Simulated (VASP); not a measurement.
# TaBi2Te4 (P1) in VASP: notebook, part 2 of 2

VASP 6.6.1. Earlier steps stand in the parts before.

### Step 3. Single point, PBE

Contents of INCAR:

```
SYSTEM = TaBi2Te4
PREC = Accurate
ENCUT = 400
EDIFF = 1E-6
ISMEAR = 1
SIGMA = 0.15
LREAL = .FALSE.
LASPH = .TRUE.
NELM = 120
ALGO = Normal
ISIF = 2
LWAVE = .FALSE.
LCHARG = .FALSE.
GGA = PE
NBANDS = 42
GGA_COMPAT = .FALSE.
```

Contents of KPOINTS:

```
regular mesh
0
G
  4 4 1
  0 0 0
```

Contents of POSCAR:

```
TaBi2Te4
1.0
    2.2401670000      3.8570490000     -0.0737760000
   -2.1857320000      3.8256210000     -0.1561680000
    0.2411160000     -2.9786380000     13.7745280000
Ta Bi Te
1 2 4
Direct
    0.9368489382      0.0384906266      0.0192194587
    0.4680219981      0.3741609004      0.2844399278
    0.4843357235      0.5885499711      0.7319116143
    0.2423778926      0.1205187725      0.3999974335
    0.8587945201     -0.0110256612      0.6270787332
    0.2931364448      0.3618759241      0.8795650111
    0.6282644045      0.7207021285      0.0995890708
```

Potentials or basis: VASP PAW PBE potentials, release 64 (Ta_pv, Bi_d, Te).

The run is started by

```console
$ cat potpaw_PBE.64/Ta_pv/POTCAR potpaw_PBE.64/Bi_d/POTCAR potpaw_PBE.64/Te/POTCAR > POTCAR
$ mpirun -np 1 vasp_std > vasp.out
```

OUTCAR:

```text
SYSTEM = TaBi2Te4
   PREC = Accurate
   ENCUT = 400
   EDIFF = 1E-6
   ISMEAR = 1
   LREAL = .FALSE.
   LASPH = .TRUE.
   NELM = 120
   ISIF = 2
   GGA = PE

 ion  position               nearest neighbor table
   1  0.937  0.038  0.019-   7 2.67   7 2.79   7 2.90   6 3.01   6 3.03   6 3.63
   2  0.468  0.374  0.284-   4 2.74   4 3.06   4 3.26   7 3.29   7 3.64
   3  0.484  0.589  0.732-   5 2.59   5 2.78   6 2.92   6 3.35   6 3.58   5 3.63
   4  0.242  0.121  0.400-   2 2.74   2 3.06   2 3.26
   5  0.859  0.989  0.627-   3 2.59   3 2.78   3 3.63
   6  0.293  0.362  0.880-   3 2.92   1 3.01   1 3.03   3 3.35   7 3.57   3 3.58   1 3.63
   7  0.628  0.721  0.100-   1 2.67   1 2.79   1 2.90   2 3.29   6 3.57   2 3.64

  LATTYP: Found a triclinic cell.
 ALAT       =     4.4087627352
 B/A-ratio  =     1.0040861036
 C/A-ratio  =     3.1970341811
 COS(alpha) =     0.0337918761
 COS(beta)  =     0.2264722911
 COS(gamma) =     0.4901703652

  Lattice vectors:

 A1 = (   2.1857320000,  -3.8256210000,   0.1561680000)
 A2 = (   4.4258990000,   0.0314280000,   0.0823920000)
 A3 = (   0.2411160000,  -2.9786380000,  13.7745280000)

Analysis of symmetry for initial positions (statically):
[... 176 lines left out ...]
 k-point     1 :       0.0000    0.0000    0.0000
  band No.  band energies     occupation
      1     -29.3846      2.00000
      2     -29.2763      2.00000
      3     -29.1919      2.00000
      4     -17.5001      2.00000
      5     -17.4815      2.00000
      6     -17.4510      2.00000
[... 439 lines left out ...]
     41       9.4182      0.00000
     42       9.8391      0.00000

------------------------ aborting loop because EDIFF is reached ----------------------------------------

  FORCE on cell =-STRESS in cart. coord.  units (eV):
  Direction    XX          YY          ZZ          XY          YZ          ZX
  --------------------------------------------------------------------------------------
  -------------------------------------------------------------------------------------
  Total        7.2834142      2.1342971      7.1972277     -2.2323977      1.2486503     -4.0724215
  in kB       50.1745765     14.7029198     49.5808485    -15.3787228      8.6018038    -28.0544290
  external PRESSURE =      38.1527816 kB  Pullay stress =       0.0000000 kB

 VOLUME and BASIS-vectors are now :
 -----------------------------------------------------------------------------
  energy-cutoff  :      400.00
  volume of cell :      232.57
      direct lattice vectors                 reciprocal lattice vectors
     2.240167000  3.857049000 -0.073776000     0.224577425  0.129290990  0.024027092
    -2.185732000  3.825621000 -0.156168000    -0.227494006  0.132753365  0.032689081
     0.241116000 -2.978638000 13.774528000    -0.001376371  0.002197563  0.073097068

 POSITION                                       TOTAL-FORCE (eV/Angst)
 -----------------------------------------------------------------------------------
      2.01920      3.70347      0.18961         0.735491     -0.902665     -1.210705
      0.29921      2.38934      3.82506         0.225908      0.771647     -0.628172
     -0.02494      1.93958      9.95409        -1.354834      1.807787      2.225153
      0.37599      0.20447      5.47307        -0.393762     -0.914224      0.681335
     -0.08659      5.22801      8.41991         1.637477     -1.517447     -3.022399
      0.07779     -0.10486     12.03745        -0.191937     -0.364561      1.622467
     -0.14383      4.88374      1.21289        -0.658343      1.119463      0.332321
 -----------------------------------------------------------------------------------
    total drift:                               -0.000147      0.000082      0.000530

  FREE ENERGIE OF THE ION-ELECTRON SYSTEM (eV)
  ---------------------------------------------------
  free  energy   TOTEN  =       -30.0079418710 eV

  energy  without entropy=      -30.0094700363  energy(sigma->0) =      -30.00845126
```

OSZICAR:

```text
N       E                     dE             d eps       ncg     rms          rms(c)
DAV:   1     0.529214455082E+03    0.52921E+03   -0.25134E+04   864   0.121E+03
DAV:   2     0.222052950957E+02   -0.50701E+03   -0.48915E+03   928   0.340E+02
DAV:   3    -0.285244328709E+02   -0.50730E+02   -0.49119E+02  1040   0.123E+02
DAV:   4    -0.309437350691E+02   -0.24193E+01   -0.23818E+01  1006   0.292E+01
DAV:   5    -0.310625161898E+02   -0.11878E+00   -0.11847E+00  1240   0.587E+00    0.138E+01
DAV:   6    -0.308437654689E+02    0.21875E+00   -0.71777E+00   978   0.812E+00    0.815E+00
DAV:   7    -0.306014735298E+02    0.24229E+00   -0.81647E+00  1110   0.851E+00    0.689E+00
DAV:   8    -0.300088663973E+02    0.59261E+00   -0.16397E+00  1044   0.412E+00    0.168E+00
DAV:   9    -0.300083819663E+02    0.48443E-03   -0.24292E-01  1032   0.185E+00    0.706E-01
DAV:  10    -0.300077829431E+02    0.59902E-03   -0.25689E-02  1012   0.682E-01    0.546E-01
DAV:  11    -0.300076743330E+02    0.10861E-03   -0.26434E-03  1032   0.243E-01    0.351E-01
DAV:  12    -0.300078998269E+02   -0.22549E-03   -0.10235E-03   966   0.184E-01    0.718E-02
DAV:  13    -0.300079346797E+02   -0.34853E-04   -0.19934E-04  1064   0.699E-02    0.458E-02
DAV:  14    -0.300079410272E+02   -0.63475E-05   -0.18307E-05  1022   0.177E-02    0.388E-02
DAV:  15    -0.300079418710E+02   -0.84375E-06   -0.93046E-06   920   0.142E-02
   1 F= -.30007942E+02 E0= -.30008451E+02  d E =0.152817E-02
```

Run time: 1.9 min. Hardware: 1 thread of Intel Xeon 8481C, shared host; peak memory 0.3 GiB.

Results:

- Free energy: -30.0079 eV
- Pressure: 3.8 GPa
- Largest force: 3.758 eV/Å
- Band gap on the k mesh: zero (an odd number of electrons rules out a gap without spin polarisation)

Forces in eV/Å, atoms in the order of the input:
```
Ta   0.735 -0.903 -1.211
Bi   0.226  0.772 -0.628
Bi  -1.355  1.808  2.225
Te  -0.394 -0.914  0.681
Te   1.637 -1.517 -3.022
Te  -0.192 -0.365  1.622
Te  -0.658  1.119  0.332
```

Caveat: the k points lie up to 0.46 Å⁻¹ apart, too coarse for converged energies and pressures of a metal; spin-orbit coupling is left out, which moves the levels of the heavy elements; an odd number of electrons without spin polarisation forces a metal; a magnetic or distorted state may lie lower.
